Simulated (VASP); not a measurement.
## Cr: single point with PBEsol

Cr:

```xyz
2
Lattice="0.0000 2.5066 2.5066 2.5066 0.0000 2.5066 2.5066 2.5066 0.0000" Properties=species:S:1:pos:R:3 pbc="T T T"
Cr    0.6266    0.6266    0.6266
Cr    4.3865    4.3865    4.3865
```

This isn't the form of Cr at room conditions, which is bcc.

* Program: VASP 6.6.1
* Task: single point
* Functional: PBEsol
* Potentials or basis: VASP PAW PBE potentials, release 64 (Cr_pv)
* Cutoff: 520 eV
* k mesh: 18 × 18 × 18
* Occupations: fermi-dirac, width 0.1 eV
* Spin: no spin polarisation
* Dipole correction: no
* Further INCAR settings: ALGO = Normal; EDIFF = 1e-06; NBANDS = 19

The pressure is 0.3 GPa. The band gap on the k mesh is zero (bands 12 and 13 overlap by 0.58 eV).

Levels at points of the mesh, in eV from the Fermi level:
| k point | band 9 | band 10 | band 11 | band 12 | band 13 | band 14 | band 15 | band 16 |
| --- | --- | --- | --- | --- | --- | --- | --- | --- |
| (0.00, 0.00, 0.00) | -1.69 | -1.11 | -1.11 | -1.11 | 1.12 | 1.12 | 1.12 | 3.30 |
| (0.50, 0.00, 0.00) | -1.59 | -1.59 | -1.16 | -1.16 | 0.02 | 1.90 | 1.90 | 2.93 |
| (0.50, 0.50, 0.00) | -1.06 | -1.06 | -0.01 | -0.01 | 0.74 | 0.74 | 3.17 | 3.17 |

Wall time 2.7 min on 1 thread of Intel Xeon 8259CL, on a shared host, peak memory 0.23 GiB.

Caveat: the PAW data sets were made with another functional, which shifts forces and pressure a little; the run has no spin polarisation. Spin polarisation is off, so any magnetic state and its effect on volume and gap are missing.
